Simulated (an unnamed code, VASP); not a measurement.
# GaN in VASP and in the unnamed code

```
Ga N
1.0
     0.00000    2.24894    2.24894
     2.24894    0.00000    2.24894
     2.24894    2.24894    0.00000
Ga N
1 1
Cartesian
  0.0000 -0.0090 0.0000
  3.3734 3.4184 3.3734
```

Change from the starting cell: mode 4 (546.1 1/cm) frozen in, largest displacement +0.045 Å.

Alike in both runs: task single point; functional r2SCAN; k mesh 10 × 10 × 10; occupations gaussian, width 0.05 eV; no spin polarisation.

|  | VASP | unnamed code |
| --- | --- | --- |
| version | VASP 6.6.1 | unnamed code |
| potentials or method | VASP PAW PBE potentials, release 64 (Ga_d, N) | scalar-relativistic, plane waves, PAW |
| plane-wave cutoff (eV) | 520 | 500 |
| valence electrons in the cell | 18 | 18 |

|  | VASP | unnamed code | unnamed code less VASP |
| --- | --- | --- | --- |
| gap on the k mesh at the Fermi level (eV) | 2.07 | 2.07 | +0.007 |
| least direct gap on the mesh (eV) | 2.07 | 2.07 | +0.007 |
| pressure (GPa) | 1.4 | 0.3 | -1.06 |
| traceless stress, the component that is largest in VASP (GPa) | 3.40 | 3.21 | -0.188 |
| rms of the force components (eV/Å) | 0.406 | 0.398 | -0.0084 |

VASP's potentials were made for PBE, not for r2SCAN. Atom by atom the forces differ by 0.008 eV/Å (rms over components).

How long it took:

- unnamed code: 4.7 s of wall time on 2 threads of an Intel Xeon Platinum 8375C (Ice Lake), started by `dft run input.yaml --threads 2 --pin off --max-ram 5120MiB --backend cpu --events-out ev --progress --plain --runs-dir out`.

Each time is that of a single run on a shared host, so it is rough. A time includes anything else that the run computed. The unnamed code was a development build.
